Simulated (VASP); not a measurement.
A run of VASP 6.6.1:

Contents of INCAR:

```
  PREC = Accurate
  ENCUT = 520
  EDIFF = 1E-6
  ISMEAR = -1
  SIGMA = 0.05
  LREAL = Auto
  LASPH = T
  NELM = 200
  ALGO = Normal
  ISIF = 2
  LWAVE = F
  LCHARG = F
  ISPIN = 2
  MAGMOM = 0 0 0 0 0 0 0 0 0 0 0 0 0 0 0 0 0 0 0 0 0 0 0 0 0 0 0 0 0 0 0 0.2 0 0 0 0 0 0 0 0.2 0 0.2 0 0 0 0 0 0 0 0 0.2 0 0 0 0 0 0 0 0 0 0.2 0 0 0
  LORBIT = 11
  LMAXMIX = 4
  GGA = PE
  ISYM = 0
  NBANDS = 174
  GGA_COMPAT = F
```

KPOINTS

```
Automatic mesh
0
Gamma
  1 1 1
  0.25 0.25 0.25
```

POSCAR

```
HfB31N32
1.0
    7.2115910000      0.0000000000      0.0000000000
    0.0000000000      7.2115910000      0.0000000000
    0.0000000000      0.0000000000      7.2115910000
B Hf N
31 1 32
Direct
    0.9998920000      0.9995790000      0.9996630000
    0.0015990000      0.9994750000      0.4998710000
    0.0016050000      0.4997910000      0.9996180000
    0.9987740000      0.4996990000      0.4997440000
    0.4994030000      0.9993290000      0.9994560000
    0.4988130000      0.9996720000      0.4999520000
    0.4988090000      0.4999260000      0.9997340000
    0.2489820000      0.2487970000      0.0006520000
    0.2425860000      0.2456960000      0.5028900000
    0.2489190000      0.7503480000      0.9992320000
    0.2428530000      0.7536990000      0.4973250000
    0.7506420000      0.2479090000      0.9978420000
    0.7577390000      0.2386970000      0.4957980000
    0.7504380000      0.7510280000      0.0011600000
    0.7568180000      0.7597240000      0.5042260000
    0.2489890000      0.0005620000      0.2488850000
    0.2488870000      0.9991220000      0.7504190000
    0.2426860000      0.5027950000      0.2458500000
    0.2427730000      0.4972490000      0.7538390000
    0.7506320000      0.9977630000      0.2479850000
    0.7504390000      0.0011030000      0.7511080000
    0.7576570000      0.4958620000      0.2388120000
    0.7568770000      0.5042620000      0.7598330000
    0.0011700000      0.2480830000      0.2481530000
    0.9990210000      0.2487920000      0.7503970000
    0.9990570000      0.7502970000      0.2488950000
    0.0008520000      0.7508840000      0.7509610000
    0.5037310000      0.2397240000      0.2397750000
    0.4947780000      0.2454650000      0.7542570000
    0.4948960000      0.7540540000      0.2456670000
    0.5030250000      0.7585370000      0.7585730000
    0.5215280000      0.4966460000      0.4972380000
    0.1253600000      0.1247100000      0.1247940000
    0.1215470000      0.1212770000      0.6253540000
    0.1216230000      0.6252840000      0.1214350000
    0.1228930000      0.6250400000      0.6251160000
    0.6255650000      0.1186710000      0.1187420000
    0.6240630000      0.1243120000      0.6246390000
    0.6241030000      0.6246060000      0.1243280000
    0.6535060000      0.6566000000      0.6565910000
    0.3755690000      0.3750090000      0.1254120000
    0.3484250000      0.3540750000      0.6474030000
    0.3745620000      0.8787910000      0.1214190000
    0.3749900000      0.8752540000      0.6253550000
    0.8808710000      0.3741500000      0.1185610000
    0.8736210000      0.3754570000      0.6243590000
    0.8752210000      0.8745710000      0.1250600000
    0.8802580000      0.8806070000      0.6257720000
    0.3755510000      0.1253690000      0.3750810000
    0.3745510000      0.1212760000      0.8789220000
    0.3487270000      0.6471650000      0.3543660000
    0.3749850000      0.6252840000      0.8752930000
    0.8809050000      0.1184590000      0.3742120000
    0.8752010000      0.1249840000      0.8746430000
    0.8736250000      0.6243120000      0.3755230000
    0.8802890000      0.6257120000      0.8806880000
    0.1232060000      0.3750480000      0.3751300000
    0.1215720000      0.3746010000      0.8789370000
    0.1216300000      0.8788090000      0.3746810000
    0.1250850000      0.8751560000      0.8752550000
    0.6571230000      0.3408780000      0.3408920000
    0.6243670000      0.3754180000      0.8758150000
    0.6243950000      0.8757870000      0.3754650000
    0.6254600000      0.8801690000      0.8802330000
```

Potentials or basis: VASP PAW PBE potentials, release 64 (B, Hf_pv, N).

Command:

```sh
$ cat potpaw_PBE.64/B/POTCAR potpaw_PBE.64/Hf_pv/POTCAR potpaw_PBE.64/N/POTCAR > POTCAR
$ mpirun -np 1 vasp_std > vasp.out
```

Hardware: 1 thread of Intel Xeon 8259CL, with other jobs on the host.

Question: How long does it take, and how much memory?

Answer: It took 43 min on 1 thread of Intel Xeon 8259CL, with other jobs on the host, peak memory 0.73 GiB. Counts: scf iterations 17, k points 4.
